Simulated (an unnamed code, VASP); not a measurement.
**Two plane-wave programs on Si3N4**

Contents of INCAR:

```
SYSTEM = Si3N4
PREC = Accurate ; ENCUT = 520
EDIFF = 1E-7 ; ISMEAR = 0
SIGMA = 0.02 ; LREAL = .False.
LASPH = .True. ; NELM = 120
ALGO = Normal ; ISIF = 2
LWAVE = .False. ; LCHARG = .False.
GGA = PE ; IBRION = 2
NSW = 50 ; EDIFFG = -0.01
GGA_COMPAT = .False. ; NELMIN = 4
```

File KPOINTS:

```
regular mesh
0
Gamma
  6 6 6
  0 0 0
```

POSCAR

```
Si3N4
1.0
    0.0000000000      3.7740689743      3.7740689743
    3.7740689743      0.0000000000      3.7740689743
    3.7740689743      3.7740689743      0.0000000000
Si N
6 8
Direct
    0.1250000000      0.1250000000      0.6250000000
    0.1250000000      0.6250000000      0.1250000000
    0.6250000000      0.1250000000      0.1250000000
    0.1250000000      0.1250000000      0.1250000000
    0.7500000000      0.7500000000      0.7500000000
    0.5000000000      0.5000000000      0.5000000000
    0.3678676976      0.3678676976      0.3678676976
    0.3536030928      0.8821323024      0.8821323024
    0.8821323024      0.8821323024      0.3536030928
    0.8821323024      0.3536030928      0.8821323024
    0.3678676976      0.3678676976      0.8963969072
    0.3678676976      0.8963969072      0.3678676976
    0.8821323024      0.8821323024      0.8821323024
    0.8963969072      0.3678676976      0.3678676976
```

Input for the unnamed code:

```yaml
crystal:
  lattice:
    - [0.0, 3.7740689743, 3.7740689743]
    - [3.7740689743, 0.0, 3.7740689743]
    - [3.7740689743, 3.7740689743, 0.0]
  atoms:
    - { symbol: Si, position: [0.125, 0.125, 0.625] }
    - { symbol: Si, position: [0.125, 0.625, 0.125] }
    - { symbol: Si, position: [0.625, 0.125, 0.125] }
    - { symbol: Si, position: [0.125, 0.125, 0.125] }
    - { symbol: Si, position: [0.75, 0.75, 0.75] }
    - { symbol: Si, position: [0.5, 0.5, 0.5] }
    - { symbol: "N", position: [0.3678676976, 0.3678676976, 0.3678676976] }
    - { symbol: "N", position: [0.3536030928, 0.8821323024, 0.8821323024] }
    - { symbol: "N", position: [0.8821323024, 0.8821323024, 0.3536030928] }
    - { symbol: "N", position: [0.8821323024, 0.3536030928, 0.8821323024] }
    - { symbol: "N", position: [0.3678676976, 0.3678676976, 0.8963969072] }
    - { symbol: "N", position: [0.3678676976, 0.8963969072, 0.3678676976] }
    - { symbol: "N", position: [0.8821323024, 0.8821323024, 0.8821323024] }
    - { symbol: "N", position: [0.8963969072, 0.3678676976, 0.3678676976] }
basis:
  ecutwfc: 600.0
kpoints:
  mp_grid: { grid: [6, 6, 6] }
hamiltonian:
  xc: pbe
  pseudopotentials: { kind: paw }
scf:
  occupations: { method: gaussian, width: 0.02 }
output:
  forces: true
  stress: true
  eigenvalues: true
relax:
  adjacent_minimum: "off"
  f_tol: 0.01
  max_steps: 30
```

Alike in both runs: task relaxation of the atoms; functional PBE; k mesh 6 × 6 × 6; occupations gaussian, width 0.02 eV; no spin polarisation.

|  | VASP | unnamed code |
| --- | --- | --- |
| version | VASP 6.6.1 | unnamed code |
| potentials or method | VASP PAW PBE potentials, release 64 (Si, N) | scalar-relativistic, plane waves, PAW |
| plane-wave cutoff (eV) | 520 | 600 |
| valence electrons in the cell | 64 | 64 |

The unnamed code gave:

| Quantity | Value |
| --- | --- |
| gap on the k mesh at the Fermi level, each at its own relaxed structure (eV) | 3.72 |

Q: Which values does VASP return?

A: gap on the k mesh at the Fermi level, each at its own relaxed structure (eV): 3.71.

The unnamed code's warnings: stress scf threshold loose.

Time and hardware:

- unnamed code: 16 s of wall time on 2 threads of an Arm Neoverse V1, started by `dft run input.yaml --threads 2 --pin off --max-ram 5120MiB --backend cpu --events-out ev --progress --plain --runs-dir out`.

Each time is that of a single run on a host shared with other jobs, which can slow it. The unnamed code's time covers its whole relaxation, of 3 steps. The unnamed code was a development build.
